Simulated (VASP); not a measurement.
# Ta2C (P-3m1) in VASP: a series of runs, part 2 of 2

VASP 6.6.1. The steps go on from the part before.

## (3) Single point, r2SCAN (biaxial strain in the a-b plane: -1.0 %)

File POSCAR:

```
Ta2C
1.0
    3.0790628120      0.0000000000      0.0000000000
   -1.5395314060      2.6665466150      0.0000000000
    0.0000000000      0.0000000000      4.9719527397
Ta C
2 1
Direct
    0.3333333333      0.6666666667      0.2535635792
    0.6666666667      0.3333333333      0.7464364208
    0.0000000000      0.0000000000      0.0000000000
```

File INCAR.step1:

```
SYSTEM = Ta2C
ALGO     = Normal         ! electronic algorithm
EDIFF    = 1E-4           ! SCF threshold, eV
ENCUT    = 520            ! plane-wave cutoff, eV
GGA      = PE             ! functional
ISMEAR   = 0              ! smearing method
LASPH    = .TRUE.         ! aspherical terms in the spheres
LCHARG   = .FALSE.        ! write CHGCAR
LREAL    = .FALSE.        ! projectors in reciprocal space
LWAVE    = .TRUE.         ! write WAVECAR
NBANDS   = 20             ! bands
NELM     = 100            ! most SCF steps
PREC     = Accurate       ! precision mode
SIGMA    = 0.1            ! smearing width, eV
```

File INCAR.step2:

```
SYSTEM = Ta2C
ALGO     = Normal         ! electronic algorithm
EDIFF    = 1E-6           ! SCF threshold, eV
ENCUT    = 520            ! plane-wave cutoff, eV
ISIF     = 2              ! what is computed and relaxed
ISMEAR   = 0              ! smearing method
ISTART   = 1            
LASPH    = .TRUE.         ! aspherical terms in the spheres
LCHARG   = .FALSE.        ! write CHGCAR
LMIXTAU  = .TRUE.       
LREAL    = .FALSE.        ! projectors in reciprocal space
LWAVE    = .FALSE.        ! write WAVECAR
METAGGA  = R2SCAN         ! meta-GGA
NBANDS   = 20             ! bands
NELM     = 100            ! most SCF steps
PREC     = Accurate       ! precision mode
SIGMA    = 0.1            ! smearing width, eV
```

File KPOINTS:

```
k-points
0
G
  18 18 10
  0 0 0
```

Potentials or basis: VASP PAW PBE potentials, release 64 (Ta_pv, C).

On the command line:

```bash
$ cat potpaw_PBE.64/Ta_pv/POTCAR potpaw_PBE.64/C/POTCAR > POTCAR
$ cp INCAR.step1 INCAR
$ mpirun -np 1 vasp_std > vasp.out
$ cp INCAR.step2 INCAR
$ mpirun -np 1 vasp_std > vasp.out
```

OUTCAR:

```text
SYSTEM = Ta2C
   EDIFF = 1E-6
   ENCUT = 520
   ISIF = 2
   ISMEAR = 0
   ISTART = 1
   LASPH = .TRUE.
   LREAL = .FALSE.
   METAGGA = R2SCAN
   NELM = 100
   PREC = Accurate

 ion  position               nearest neighbor table
   1  0.333  0.667  0.254-   3 2.18   3 2.18   3 2.18   2 3.03   2 3.03   2 3.03   2 3.09   2 3.09
                             2 3.09
   2  0.667  0.333  0.746-   3 2.18   3 2.18   3 2.18   1 3.03   1 3.03   1 3.03   1 3.09   1 3.09
                             1 3.09
   3  0.000  0.000  0.000-   1 2.18   2 2.18   1 2.18   2 2.18   2 2.18   1 2.18

  LATTYP: Found a hexagonal cell.
 ALAT       =     3.0790628120
 C/A-ratio  =     1.6147617127

  Lattice vectors:

 A1 = (   3.0790628120,   0.0000000000,   0.0000000000)
 A2 = (  -1.5395314060,   2.6665466150,   0.0000000000)
 A3 = (   0.0000000000,   0.0000000000,   4.9719527397)

Analysis of symmetry for initial positions (statically):
=====================================================================
 Subroutine PRICEL returns:
 Original cell was already a primitive cell.

 Routine SETGRP: Setting up the symmetry group for a
 hexagonal supercell.

 Subroutine GETGRP returns: Found 12 space group operations
 (whereof 12 operations were pure point group operations)
 out of a pool of 24 trial point group operations.

The static configuration has the point symmetry D_3d.

Analysis of symmetry for dynamics (positions and initial velocities):
=====================================================================
 Subroutine PRICEL returns:
 Original cell was already a primitive cell.

 Routine SETGRP: Setting up the symmetry group for a
 hexagonal supercell.

 Subroutine GETGRP returns: Found 12 space group operations
 (whereof 12 operations were pure point group operations)
 out of a pool of 24 trial point group operations.

The dynamic configuration has the point symmetry D_3d.

 Subroutine INISYM returns: Found 12 space group operations
 (whereof 12 operations are pure point group operations),
 and found     1 'primitive' translations

----------------------------------------------------------------------------------------

                                     Primitive cell

  volume of cell :      40.8220

  direct lattice vectors                    reciprocal lattice vectors
     3.079062812  0.000000000  0.000000000     0.324774148  0.187508442  0.000000000
    -1.539531406  2.666546615  0.000000000     0.000000000  0.375016883  0.000000000
     0.000000000  0.000000000  4.971952740     0.000000000  0.000000000  0.201128219

  length of vectors
     3.079062812  3.079062812  4.971952740     0.375016883  0.375016883  0.201128219

  position of ions in fractional coordinates (direct lattice)
     0.333333333  0.666666667  0.253563579
     0.666666667  0.333333333  0.746436421
     0.000000000  0.000000000  0.000000000

  ion indices of the primitive-cell ions
   primitive index   ion index
                 1           1
                 2           2
                 3           3

----------------------------------------------------------------------------------------

 KPOINTS: k-points

Automatic generation of k-mesh.
 Grid dimensions read from file:
 generate k-points for:   18   18   10

 Generating k-lattice:

  Cartesian coordinates                     Fractional coordinates (reciprocal lattice)
     0.018043008  0.010417136  0.000000000     0.055555556  0.000000000  0.000000000
     0.000000000  0.020834271  0.000000000     0.000000000  0.055555556  0.000000000
     0.000000000  0.000000000  0.020112822     0.000000000  0.000000000  0.100000000

  Length of vectors
     0.020834271  0.020834271  0.020112822

  Shift w.r.t. Gamma in fractional coordinates (k-lattice)
     0.000000000  0.000000000  0.000000000

 Subroutine IBZKPT returns following result:
 ===========================================

 Found    330 irreducible k-points:

 Following reciprocal coordinates:
            Coordinates               Weight
  0.000000  0.000000  0.000000      1.000000
  0.055556  0.000000  0.000000      6.000000
  0.111111  0.000000  0.000000      6.000000
  0.166667  0.000000  0.000000      6.000000
  0.222222  0.000000  0.000000      6.000000
  0.277778  0.000000  0.000000      6.000000
[... 16 lines left out ...]
  0.333333  0.111111  0.000000     12.000000
  0.388889  0.111111  0.000000     12.000000
 [... further k-points ...]
   k-points           NKPTS =    330   k-points in BZ     NKDIM =    330   number of bands    NBANDS=     20
   number of dos      NEDOS =    301   number of ions     NIONS =      3
   total plane-waves  NPLWV =  23040
   dimension x,y,z NGX =    24 NGY =   24 NGZ =   40
   dimension x,y,z NGXF=    48 NGYF=   48 NGZF=   80
   ions per type =               2   1
   NGX,Y,Z   is equivalent  to a cutoff of  12.96, 12.96, 13.37 a.u.
   NGXF,Y,Z  is equivalent  to a cutoff of  25.92, 25.92, 26.75 a.u.
 SYSTEM =  Ta2C
   PREC   = accura    normal or accurate (medium, high low for compatibility)
   ISTART =      1    job   : 0-new  1-cont  2-samecut
   ICHARG =      0    charge: 1-file 2-atom 10-const
   ISPIN  =      1    spin polarized calculation?
   LNONCOLLINEAR =      F non collinear calculations
   LSORBIT =      F    spin-orbit coupling
   LASPH  =      T    aspherical Exc in radial PAW
   ENCUT  =  520.0 eV  38.22 Ry    6.18 a.u.   5.73  5.73  9.24*2*pi/ulx,y,z
   NELM   =    100;   NELMIN=  2; NELMDL=  0     # of ELM steps
   EDIFF  = 0.1E-05   stopping-criterion for ELM
   LREAL  =      F    real-space projection
   EDIFFG = 0.1E-04   stopping-criterion for IOM
   NSW    =      0    number of steps for IOM
   IBRION =     -1    ionic relax: 0-MD 1-quasi-New 2-CG
   NFREE  =      0    steps in history (QN), initial steepest desc. (CG)
   ISIF   =      2    stress and relaxation
   ISYM   =      2    0-nonsym 1-usesym 2-fastsym
   POTIM  = 0.5000    time-step for ionic-motion
   TEBEG  =    0.0;   TEEND  =   0.0 temperature during run
   PSTRESS=    0.0 pullay stress
   NELECT =      26.0000    total number of electrons
   NUPDOWN=      -1.0000    fix difference up-down
   EMIN   =  10.00;   EMAX   =-10.00  energy-range for DOS
   EFERMI =   0.00;   METHOD = LEGACY
   ISMEAR =     0;   SIGMA  =   0.10  broadening in eV -4-tet -1-fermi 0-gaus
   EFERMI_NEDOS =   21; number of points for ismear=-14 and -15
   IALGO  =     38    algorithm
   IMIX   =      4    mixing-type and parameters
     AMIX     =   0.40;   BMIX     =  1.00
     AMIX_MAG =   1.60;   BMIX_MAG =  1.00
  volume/ion in A,a.u.               =      13.61        91.83
  Fermi-wavevector in a.u.,A,eV,Ry     =   1.408535  2.661746 26.993570  1.983971
  Thomas-Fermi vector in A             =   2.530683
   LORBIT       =      0    0 simple, 1 ext, 2 COOP (PROOUT), +10 PAW based schemes
   METAGGA = R2SCAN    functional components
   LHFCALC =     F    Hartree Fock is set to
   AEXX    =    0.0000 exact exchange contribution
   IVDW    =     0    specifies the selected vdW correction
   LEPSILON=     F    determine dielectric tensor
   LRPA    =     F    only Hartree local field effects (RPA)
 non-spin polarized calculation
 Gauss-broadening in eV      SIGMA  =   0.10
  energy-cutoff  :      520.00
  volume of cell :       40.82
 maximum number of plane-waves:      1124
 NGX is ok and might be reduce to    24

 number of electron      26.0000003 magnetization

 Free energy of the ion-electron system (eV)
  ---------------------------------------------------
  ext. energy  EPLUGINS =         0.00000000
  ---------------------------------------------------
  free energy    TOTEN  =      -109.14724065 eV

  energy without entropy =     -109.14383565  energy(sigma->0) =     -109.14553815

 E-fermi :   6.6919     XC(G=0): -13.9386

 val. band max:        6.6748757210   @ k =   0.0000   0.1111   0.1000
 cond. band min:       6.6932052168   @ k =  -0.1667   0.5000   0.4000
 fundamental gap:      0.0183294958
 Fermi energy:         6.6918990439

 k-point     1 :       0.0000    0.0000    0.0000
  band No.  band energies     occupation
      1     -29.5173      2.00000
      2     -28.7633      2.00000
      3     -28.7633      2.00000
      4     -28.6536      2.00000
      5     -28.6536      2.00000
      6     -28.5927      2.00000
[... 12 lines left out ...]
     19       9.5669      0.00000
     20      14.5294      0.00000
[... 507 lines left out ...]
 k-point    24 :       0.3889    0.1111    0.0000
  band No.  band energies     occupation
      1     -29.4145      2.00000
      2     -29.2485      2.00000
      3     -29.0998      2.00000
      4     -29.0057      2.00000
      5     -28.8013      2.00000
      6     -28.7965      2.00000
[... 12 lines left out ...]
     19      12.7016      0.00000
     20      13.0016      0.00000

 [... further k-points ...]
[... 5 lines left out ...]
  --------------------------------------------------------------------------------------
  -------------------------------------------------------------------------------------
  Total        1.7994832      1.7994832      0.2280473      0.0000000      0.0000000      0.0000000
  in kB       70.6258438     70.6258438      8.9503677      0.0000000      0.0000000      0.0000000
  external PRESSURE =      50.0673518 kB  Pullay stress =       0.0000000 kB

 VOLUME and BASIS-vectors are now :
 -----------------------------------------------------------------------------
  energy-cutoff  :      520.00
  volume of cell :       40.82
      direct lattice vectors                 reciprocal lattice vectors
     3.079062812  0.000000000  0.000000000     0.324774148  0.187508442  0.000000000
    -1.539531406  2.666546615  0.000000000     0.000000000  0.375016883  0.000000000
     0.000000000  0.000000000  4.971952740     0.000000000  0.000000000  0.201128219

 POSITION                                       TOTAL-FORCE (eV/Angst)
 -----------------------------------------------------------------------------------
     -0.00000      1.77770      1.26071         0.000000     -0.000000      0.125081
      1.53953      0.88885      3.71125        -0.000000      0.000000     -0.125081
      0.00000      0.00000      0.00000        -0.000000      0.000000      0.000000
 -----------------------------------------------------------------------------------
    total drift:                                0.000000     -0.000000      0.000000

  FREE ENERGIE OF THE ION-ELECTRON SYSTEM (eV)
  ---------------------------------------------------
  free  energy   TOTEN  =      -109.1472406452 eV

  energy  without entropy=     -109.1438356458  energy(sigma->0) =     -109.14553815
```

Run time: 17 min. Hardware: 1 thread of Intel Xeon 8259CL, shared host; peak memory 0.37 GiB.

Results:

```
Free energy            : -109.1472 eV
Pressure               : 5.0 GPa
Largest force          : 0.125 eV/Å
Band gap on the k mesh : zero (bands 13 and 14 overlap by 0.76 eV)
```

Forces on the atoms (eV/Å):
```
Ta   0.000  0.000  0.125
Ta   0.000  0.000 -0.125
C    0.000  0.000  0.000
```

Levels at points of the mesh, in eV from the Fermi level:
```tsv
k point	band 9	band 10	band 11	band 12	band 13	band 14	band 15	band 16	band 17	band 18
(0.00, 0.00, 0.00)	-3.82	-3.82	-3.57	-0.14	0.51	0.51	1.31	1.31	2.49	2.49
(0.50, 0.00, 0.00)	-4.82	-4.27	-3.97	-2.09	-0.44	3.22	3.77	4.73	5.46	5.48
(0.00, 0.00, 0.50)	-4.07	-4.07	-2.12	-1.88	-0.19	-0.19	3.04	3.04	3.64	3.64
(0.50, 0.00, 0.50)	-5.08	-3.83	-2.73	-1.48	-1.19	1.38	1.58	4.68	5.13	5.32
```

Caveat: the cell differs from its parent crystal (biaxial strain in the a-b plane: -1.0 %); the stress differs along the axes, from 1 to 7 GPa; the PAW data sets were made with another functional, which shifts forces and pressure a little; spin-orbit coupling is left out, which moves the levels of the heavy elements.

## (4) Relaxation of the atoms, r2SCAN (equal strain along all axes, cell held: -3.0 %)

File POSCAR:

```
Ta2C
1.0
    3.0168595223      0.0000000000      0.0000000000
   -1.5084297611      2.6126769859      0.0000000000
    0.0000000000      0.0000000000      4.7940299788
Ta C
2 1
Direct
    0.3333333333      0.6666666667      0.2565271604
    0.6666666667      0.3333333333      0.7434728396
    0.0000000000      0.0000000000      0.0000000000
```

File INCAR.step1:

```
  PREC = Accurate
  ENCUT = 520
  ISMEAR = 0
  SIGMA = 0.1
  LREAL = False
  LASPH = True
  NELM = 100
  GGA = PE
  ALGO = Normal
  EDIFF = 1E-4
  LWAVE = True
  LCHARG = False
  KPAR = 4
```

File INCAR.step2:

```
  PREC = Accurate
  ENCUT = 520
  EDIFF = 1E-7
  ISMEAR = 0
  SIGMA = 0.1
  LREAL = False
  LASPH = True
  NELM = 100
  ALGO = Normal
  ISIF = 2
  LWAVE = False
  LCHARG = False
  METAGGA = R2SCAN
  LMIXTAU = True
  IBRION = 2
  NSW = 60
  EDIFFG = -0.008
  ISTART = 1
  KPAR = 4
```

File KPOINTS:

```
regular mesh
0
Gamma
  18 18 10
```

On the command line:

```bash
$ cat potpaw_PBE.64/Ta_pv/POTCAR potpaw_PBE.64/C/POTCAR > POTCAR
$ cp INCAR.step1 INCAR
$ mpirun -np 4 vasp_std > vasp.out
$ cp INCAR.step2 INCAR
$ mpirun -np 4 vasp_std > vasp.out
```

It took 5.1 min on 4 MPI ranks of Intel Xeon Platinum 8259CL at 2.50GHz (Skylake/Cascade Lake), shared host; peak memory 0.32 GiB.

The run converged. Its results:

| Item | Value |
| --- | --- |
| Free energy | -108.8302 eV |
| Energy gained by relaxing | 0.8 meV/atom |
| Ionic steps | 3 |
| Pressure after relaxing | 31.3 GPa |
| Band gap on the k mesh | zero (bands 13 and 14 overlap by 0.91 eV) |

Stress tensor (GPa, compression positive):
```
30.90  0.00  0.00
 0.00 30.90  0.00
 0.00  0.00 31.99
```

Step by step:
```
step  energy change (eV)  largest force (eV/Å)  pressure (GPa)
   1              0.0000                0.3261           31.82
   2              0.0003                0.3491           30.74
   3             -0.0025                0.0004           31.26
```

Final structure:
```cif
data_structure
_symmetry_space_group_name_H-M 'P 1'
_symmetry_Int_Tables_number 1
_cell_length_a 3.0169
_cell_length_b 3.0169
_cell_length_c 4.7940
_cell_angle_alpha 90.000
_cell_angle_beta 90.000
_cell_angle_gamma 120.000
_cell_volume 37.79
loop_
_atom_site_label
_atom_site_type_symbol
_atom_site_fract_x
_atom_site_fract_y
_atom_site_fract_z
_atom_site_occupancy
Ta1 Ta 0.33333 0.66667 0.25813 1
Ta2 Ta 0.66667 0.33333 0.74187 1
C1 C 0.00000 0.00000 0.00000 1
```

Levels at points of the mesh, in eV from the Fermi level:
| k point | band 10 | band 11 | band 12 | band 13 | band 14 | band 15 | band 16 | band 17 |
| --- | --- | --- | --- | --- | --- | --- | --- | --- |
| (0.00, 0.00, 0.00) | -3.98 | -3.33 | 0.02 | 0.52 | 0.52 | 1.36 | 1.36 | 2.55 |
| (0.50, 0.00, 0.00) | -4.51 | -4.38 | -2.19 | -0.24 | 3.63 | 4.00 | 5.35 | 6.04 |
| (0.00, 0.00, 0.50) | -4.31 | -2.37 | -1.62 | -0.30 | -0.30 | 3.47 | 3.47 | 4.04 |
| (0.50, 0.00, 0.50) | -3.93 | -2.80 | -1.41 | -1.10 | 1.33 | 1.49 | 5.15 | 5.58 |

Caveat: the cell differs from its parent crystal (equal strain along all axes, cell held: -3.0 %); the PAW data sets were made with another functional, which shifts forces and pressure a little; spin-orbit coupling is left out, which moves the levels of the heavy elements.

## (5) Overview

```csv
task,cell,gap on the mesh (eV),pressure (GPa),largest force (eV/Å)
single point,"a = 3.079, b = 3.079, c = 4.970 Å, angles 90.0, 90.0, 120.0°, 3 atoms, atomic positions A",none,4.9,0.05
single point,"a = 3.079, b = 3.079, c = 4.972 Å, angles 90.0, 90.0, 120.0°, 3 atoms, atomic positions B",none,5.0,0.13
relaxation of the atoms,"atoms relaxed from a = 3.017, b = 3.017, c = 4.794 Å, angles 90.0, 90.0, 120.0°, 3 atoms, atomic positions C",none,31.3,-
```

Alike in all rows: level r2SCAN; potentials or basis VASP PAW PBE potentials, release 64 (Ta_pv, C); no spin polarisation; k mesh 18 × 18 × 10; cutoff (eV) 520; smearing gaussian 0.1 eV.

Caveats: the PAW data sets were made with another functional, which shifts forces and pressure a little; spin-orbit coupling is left out, which moves the levels of the heavy elements; the stress differs along the axes, from 1 to 7 GPa (at least some runs).

Total energies depend on the potentials used, so only differences within one code and one set of settings carry meaning.

The gap in the log of VASP goes by the Fermi energy; the results here count the filled bands.